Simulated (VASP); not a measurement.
Here is a VASP 6.6.1 calculation.

POSCAR

```
Ni
1.0
    0.0000000000     -1.7657500000     -1.7657500000
   -3.5315000000     -1.7657500000     -1.7657500000
    0.0000000000      1.7657500000     -1.7657500000
Ni
2
Direct
    0.0000000000      0.0000000000      0.0000000000
    0.0000000000      0.5000000000      0.5000000000
```

File INCAR.step1:

```
SYSTEM = Ni
PREC = Accurate
ENCUT = 520
ISMEAR = -1
SIGMA = 0.1
LREAL = .FALSE.
LASPH = .TRUE.
NELM = 60
NBANDS = 17
ISYM = 0
GGA = PE
ALGO = Normal
EDIFF = 1E-4
LWAVE = .TRUE.
LCHARG = .FALSE.
```

The input INCAR.step2:

```
SYSTEM = Ni
PREC = Accurate
ENCUT = 520
EDIFF = 1E-6
ISMEAR = -1
SIGMA = 0.1
LREAL = .FALSE.
LASPH = .TRUE.
NELM = 60
ALGO = Normal
ISIF = 2
LWAVE = .FALSE.
LCHARG = .FALSE.
METAGGA = R2SCAN
LMIXTAU = .TRUE.
NBANDS = 17
ISYM = 0
ISTART = 1
```

Contents of KPOINTS:

```
regular mesh
0
G
  13 8 11
  0 0 0
```

Potentials or basis: VASP PAW PBE potentials, release 64 (Ni).

Command:

```console
$ cat potpaw_PBE.64/Ni/POTCAR > POTCAR
$ cp INCAR.step1 INCAR
$ mpirun -np 1 vasp_std > vasp.out
$ cp INCAR.step2 INCAR
$ mpirun -np 1 vasp_std > vasp.out
```

Question: Predict the pressure.

Answer: -10.4 GPa.

Question: What does it give for the band gap on the k mesh?

Answer: Zero (bands 10 and 11 overlap by 0.76 eV).

Caveat: the cell stands under tension; the PAW data sets were made with another functional, which shifts forces and pressure a little; the run has no spin polarisation. Spin polarisation is off, so any magnetic state and its effect on volume and gap are missing.

The r2SCAN single point behind this (2 atoms in its input) took 8.5 min of wall time on one MPI rank of Intel Xeon Platinum 8375C (Ice Lake). The host was shared with other jobs.
